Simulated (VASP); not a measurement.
# C (I4/mmm) in VASP: single point with PBE

Aim: the single point of C with PBE.

All numbers are computed with VASP 6.6.1; they aren't measurements. Logs are shortened: lines on timing, memory, paths and dates and some standing lists are left out, and cuts for length are marked.

### 1 The cell of the first run

The structure is tetragonal, space group I4/mmm (No. 139). The conventional cell has a = 2.365 Å, b = 2.365 Å, c = 4.101 Å, α = 90.00°, β = 90.00°, γ = 90.00°. C (site symmetry 4mm) has 5 C at 1.50 to 1.76 Å within 2.0 Å.

The cell was generated, and may not be a known phase.

### 2 Single point, PBE, collinear spin

Input file INCAR:

```
ALGO = Normal
EDIFF = 1E-6
ENCUT = 600
GGA = PE
GGA_COMPAT = F
ISIF = 2
ISMEAR = 0
ISPIN = 2
LASPH = T
LCHARG = F
LORBIT = 11
LREAL = F
LWAVE = F
MAGMOM = 1 1
NBANDS = 15
NELM = 200
PREC = Accurate
SIGMA = 0.1
```

Input file KPOINTS:

```
k-points
0
Gamma
  10 10 10
```

Input file POSCAR:

```
C
1.0
   -1.1826700539      1.1826700539      2.0503693581
    1.1826700539     -1.1826700539      2.0503693581
    1.1826700539      1.1826700539     -2.0503693581
C
2
Direct
    0.1829885401      0.1829885401      0.0000000000
    0.8170114599      0.8170114599      0.0000000000
```

Potentials or basis: VASP PAW PBE potentials, release 64 (C).

Launch:

```sh
cat potpaw_PBE.64/C/POTCAR > POTCAR
mpirun -np 1 vasp_std > vasp.out
```

OUTCAR:

```text
EDIFF = 1E-6
   ENCUT = 600
   GGA = PE
   ISIF = 2
   ISMEAR = 0
   ISPIN = 2
   LASPH = T
   LORBIT = 11
   LREAL = F
   NELM = 200
   PREC = Accurate

 ion  position               nearest neighbor table
   1  0.183  0.183  0.000-   2 1.50   2 1.76   2 1.76   2 1.76   2 1.76
   2  0.817  0.817  0.000-   1 1.50   1 1.76   1 1.76   1 1.76   1 1.76

  LATTYP: Found a body centered tetragonal cell.
 ALAT       =     2.3653401078
 C/A-ratio  =     1.7336782574

  Lattice vectors:

 A1 = (  -1.1826700539,   1.1826700539,   2.0503693581)
 A2 = (   1.1826700539,  -1.1826700539,   2.0503693581)
 A3 = (   1.1826700539,   1.1826700539,  -2.0503693581)

Analysis of symmetry for initial positions (statically):
=====================================================================
 Subroutine PRICEL returns:
 Original cell was already a primitive cell.

 Routine SETGRP: Setting up the symmetry group for a
 body centered tetragonal supercell.

 Subroutine GETGRP returns: Found 16 space group operations
 (whereof 16 operations were pure point group operations)
 out of a pool of 16 trial point group operations.

The static configuration has the point symmetry D_4h.

Analysis of symmetry for dynamics (positions and initial velocities):
=====================================================================
 Subroutine PRICEL returns:
 Original cell was already a primitive cell.

 Routine SETGRP: Setting up the symmetry group for a
 body centered tetragonal supercell.

 Subroutine GETGRP returns: Found 16 space group operations
 (whereof 16 operations were pure point group operations)
 out of a pool of 16 trial point group operations.

The dynamic configuration has the point symmetry D_4h.

Analysis of structural, dynamic, and magnetic symmetry:
=====================================================================
 Subroutine PRICEL returns:
 Original cell was already a primitive cell.

 Routine SETGRP: Setting up the symmetry group for a
 body centered tetragonal supercell.

 Subroutine GETGRP returns: Found 16 space group operations
 (whereof 16 operations were pure point group operations)
 out of a pool of 16 trial point group operations.

The overall configuration has the point symmetry D_4h.

 Subroutine INISYM returns: Found 16 space group operations
 (whereof 16 operations are pure point group operations),
 and found     1 'primitive' translations

----------------------------------------------------------------------------------------

                                     Primitive cell

  volume of cell :      11.4715

  direct lattice vectors                    reciprocal lattice vectors
    -1.182670054  1.182670054  2.050369358     0.000000000  0.422772183  0.243858502
     1.182670054 -1.182670054  2.050369358     0.422772183  0.000000000  0.243858502
     1.182670054  1.182670054 -2.050369358     0.422772183  0.422772183  0.000000000

  length of vectors
     2.646021810  2.646021810  2.646021810     0.488060741  0.488060741  0.597890154

  position of ions in fractional coordinates (direct lattice)
     0.182988540  0.182988540  0.000000000
     0.817011460  0.817011460  0.000000000

  ion indices of the primitive-cell ions
   primitive index   ion index
                 1           1
                 2           2

----------------------------------------------------------------------------------------

 KPOINTS: k-points

Automatic generation of k-mesh.
 Grid dimensions read from file:
 generate k-points for:   10   10   10

 Generating k-lattice:

  Cartesian coordinates                     Fractional coordinates (reciprocal lattice)
     0.000000000  0.042277218  0.024385850     0.100000000  0.000000000  0.000000000
     0.042277218  0.000000000  0.024385850     0.000000000  0.100000000  0.000000000
     0.042277218  0.042277218  0.000000000     0.000000000  0.000000000  0.100000000

  Length of vectors
     0.048806074  0.048806074  0.059789015

  Shift w.r.t. Gamma in fractional coordinates (k-lattice)
[... 41 lines left out ...]
   NGXF,Y,Z  is equivalent  to a cutoff of  30.16, 30.16, 30.16 a.u.
 SYSTEM =  unknown system
   PREC   = accura    normal or accurate (medium, high low for compatibility)
   ISTART =      0    job   : 0-new  1-cont  2-samecut
   ICHARG =      2    charge: 1-file 2-atom 10-const
   ISPIN  =      2    spin polarized calculation?
   LNONCOLLINEAR =      F non collinear calculations
   LSORBIT =      F    spin-orbit coupling
   LASPH  =      T    aspherical Exc in radial PAW
   ENCUT  =  600.0 eV  44.10 Ry    6.64 a.u.   5.28  5.28  5.28*2*pi/ulx,y,z
   NELM   =    200;   NELMIN=  2; NELMDL= -5     # of ELM steps
   EDIFF  = 0.1E-05   stopping-criterion for ELM
   LREAL  =      F    real-space projection
   EDIFFG = 0.1E-04   stopping-criterion for IOM
   NSW    =      0    number of steps for IOM
   IBRION =     -1    ionic relax: 0-MD 1-quasi-New 2-CG
   NFREE  =      0    steps in history (QN), initial steepest desc. (CG)
   ISIF   =      2    stress and relaxation
   ISYM   =      2    0-nonsym 1-usesym 2-fastsym
   POTIM  = 0.5000    time-step for ionic-motion
   TEBEG  =    0.0;   TEEND  =   0.0 temperature during run
   PSTRESS=    0.0 pullay stress
   NELECT =       8.0000    total number of electrons
   NUPDOWN=      -1.0000    fix difference up-down
   EMIN   =  10.00;   EMAX   =-10.00  energy-range for DOS
   EFERMI =   0.00;   METHOD = LEGACY
   ISMEAR =     0;   SIGMA  =   0.10  broadening in eV -4-tet -1-fermi 0-gaus
   EFERMI_NEDOS =   21; number of points for ismear=-14 and -15
   IALGO  =     38    algorithm
   IMIX   =      4    mixing-type and parameters
     AMIX     =   0.40;   BMIX     =  1.00
     AMIX_MAG =   1.60;   BMIX_MAG =  1.00
  volume/ion in A,a.u.               =       5.74        38.71
  Fermi-wavevector in a.u.,A,eV,Ry     =   1.451772  2.743451 28.676207  2.107642
  Thomas-Fermi vector in A             =   2.569231
   LORBIT       =     11    0 simple, 1 ext, 2 COOP (PROOUT), +10 PAW based schemes
   GGA     = PE    functional components
   LHFCALC =     F    Hartree Fock is set to
   AEXX    =    0.0000 exact exchange contribution
   IVDW    =     0    specifies the selected vdW correction
   LEPSILON=     F    determine dielectric tensor
   LRPA    =     F    only Hartree local field effects (RPA)
 spin polarized calculation
 Gauss-broadening in eV      SIGMA  =   0.10
  energy-cutoff  :      600.00
  volume of cell :       11.47
 maximum number of plane-waves:       405
 NGX is ok and might be reduce to    24

 number of electron       8.0000000 magnetization       0.0029652

 number of electron       8.0000000 magnetization      -0.0004000

 Free energy of the ion-electron system (eV)
  ---------------------------------------------------
  ext. energy  EPLUGINS =         0.00000000
  ---------------------------------------------------
  free energy    TOTEN  =       -14.49079585 eV

  energy without entropy =      -14.48888399  energy(sigma->0) =      -14.48983992

 E-fermi :  10.0967     XC(G=0): -13.5239

 val. band max:       10.0905482221   @ k =  -0.3000   0.3000   0.2000
 cond. band min:      10.1059970985   @ k =   0.0000   0.0000   0.0000
 fundamental gap:      0.0154488763
 Fermi energy:        10.0966578426

 spin component 1

 k-point     1 :       0.0000    0.0000    0.0000
  band No.  band energies     occupation
      1     -11.5361      1.00000
      2       7.8880      1.00000
      3      10.1065      0.44467
      4      10.1065      0.44467
      5      16.4607      0.00000
      6      17.3001      0.00000
      7      17.3001      0.00000
      8      19.8538      0.00000
      9      27.2778      0.00000
     10      30.8069      0.00000
     11      32.6637      0.00000
     12      35.4290      0.00000
     13      35.4290      0.00000
     14      41.2553      0.00000
[... 403 lines left out ...]
      4       5.9974      1.00000
      5      10.2999      0.00203
      6      18.0068      0.00000
      7      21.4667      0.00000
      8      22.7610      0.00000
      9      30.7477      0.00000
     10      34.7283      0.00000
     11      36.5183      0.00000
     12      41.4898      0.00000
     13      48.7004      0.00000
     14      52.8226      0.00000
     15      53.7398      0.00000

 [... further k-points ...]

 spin component 2

 k-point     1 :       0.0000    0.0000    0.0000
  band No.  band energies     occupation
      1     -11.5366      1.00000
      2       7.8881      1.00000
      3      10.1060      0.44746
      4      10.1060      0.44746
      5      16.4606      0.00000
      6      17.2998      0.00000
      7      17.2998      0.00000
      8      19.8529      0.00000
      9      27.2775      0.00000
     10      30.8059      0.00000
     11      32.6628      0.00000
     12      35.4284      0.00000
     13      35.4284      0.00000
     14      41.2545      0.00000
[... 403 lines left out ...]
      4       5.9970      1.00000
      5      10.2995      0.00206
      6      18.0064      0.00000
      7      21.4660      0.00000
      8      22.7605      0.00000
      9      30.7471      0.00000
     10      34.7276      0.00000
     11      36.5176      0.00000
     12      41.4895      0.00000
     13      48.7002      0.00000
     14      52.8222      0.00000
     15      53.7395      0.00000

 [... further k-points ...]

------------------------ aborting loop because EDIFF is reached ----------------------------------------

  FORCE on cell =-STRESS in cart. coord.  units (eV):
  Direction    XX          YY          ZZ          XY          YZ          ZX
  --------------------------------------------------------------------------------------
  -------------------------------------------------------------------------------------
  Total       -0.0711711     -0.0711711      0.2012802      0.0000000     -0.0000000      0.0000000
  in kB       -9.9401951     -9.9401951     28.1120420      0.0000000     -0.0000000      0.0000000
  external PRESSURE =       2.7438839 kB  Pullay stress =       0.0000000 kB

 VOLUME and BASIS-vectors are now :
 -----------------------------------------------------------------------------
  energy-cutoff  :      600.00
  volume of cell :       11.47
      direct lattice vectors                 reciprocal lattice vectors
    -1.182670054  1.182670054  2.050369358     0.000000000  0.422772183  0.243858502
     1.182670054 -1.182670054  2.050369358     0.422772183  0.000000000  0.243858502
     1.182670054  1.182670054 -2.050369358     0.422772183  0.422772183  0.000000000

 POSITION                                       TOTAL-FORCE (eV/Angst)
 -----------------------------------------------------------------------------------
      0.00000      0.00000      0.75039        -0.000000     -0.000000      0.012216
      0.00000      0.00000      3.35035         0.000000      0.000000     -0.012216
 -----------------------------------------------------------------------------------
    total drift:                               -0.000000      0.000000     -0.000000

  FREE ENERGIE OF THE ION-ELECTRON SYSTEM (eV)
  ---------------------------------------------------
  free  energy   TOTEN  =       -14.4907958460 eV

  energy  without entropy=      -14.4888839938  energy(sigma->0) =      -14.48983992

 total charge

# of ion       s       p       d       tot
------------------------------------------
    1        0.864   1.522   0.000   2.386
    2        0.864   1.522   0.000   2.386
--------------------------------------------------
tot          1.728   3.043   0.000   4.771

 magnetization (x)

# of ion       s       p       d       tot
------------------------------------------
    1       -0.000  -0.000   0.000  -0.000
    2       -0.000  -0.000   0.000  -0.000
--------------------------------------------------
tot         -0.000  -0.000   0.000  -0.000
```

Run time: 34 s. Hardware: 1 thread of Intel Xeon 8481C, shared host; peak memory 0.16 GiB.

Results:

```
Free energy                                           : -14.4908 eV
Pressure                                              : 0.3 GPa
Largest force                                         : 0.012 eV/Å
Band gap on the k mesh                                : zero (filled and empty bands overlap)
Net moment                                            : 0.00 μB per cell
Valence electrons inside the program's atomic spheres : C 2.39
```

Forces in eV/Å, atoms in the order of the input:
```
C    0.000  0.000  0.012
C    0.000  0.000 -0.012
```
